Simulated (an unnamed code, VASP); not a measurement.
## One calculation of SnO2, two programs

```
Sn O
1.0
     0.00000    2.52160    2.52160
     2.52160    0.00000    2.52160
     2.52160    2.52160    0.00000
Sn O
1 2
Direct
  0.00000 0.00000 0.00000
  0.75000 0.75000 0.75000
  0.25000 0.25000 0.25000
```

Alike in both runs: task single point; functional r2SCAN; k mesh 9 × 9 × 9; occupations fermi-dirac, width 0.05 eV; no spin polarisation.

|  | VASP | unnamed code |
| --- | --- | --- |
| version | VASP 6.6.1 | unnamed code |
| potentials or method | VASP PAW PBE potentials, release 64 (Sn_d, O_h) | unnamed-code PAW |
| plane-wave cutoff (eV) | 1480 | 500 |
| valence electrons in the cell | 26 | 26 |

VASP gave:

- gap on the k mesh at the Fermi level (eV): 1.10
- least direct gap on the mesh (eV): 2.48
- pressure (GPa): 4.6

**Question.** Which values does the unnamed code return?

**Answer.** gap on the k mesh at the Fermi level (eV): 1.08; least direct gap on the mesh (eV): 2.45; pressure (GPa): 3.3.

VASP's potentials were made for PBE, not for r2SCAN. The functional is the same, so the differences come from potentials, cutoffs and numerics.

Noted on the unnamed code's run: odd divisions of the mesh miss points on the zone boundary, where band edges often lie, so the gap on the mesh can be too wide.

Time and hardware:

- unnamed code: 2.5 s of wall time on 2 threads of an Arm Neoverse V1, started by `dft run input.yaml --threads 2 --pin off --max-ram 5632MiB --backend cpu --events-out ev --progress --plain --runs-dir out`.

Each time is that of a single run on a shared host, so it is rough. A time includes anything else that the run computed. The unnamed code was a development build. These times show the scale of the cost.
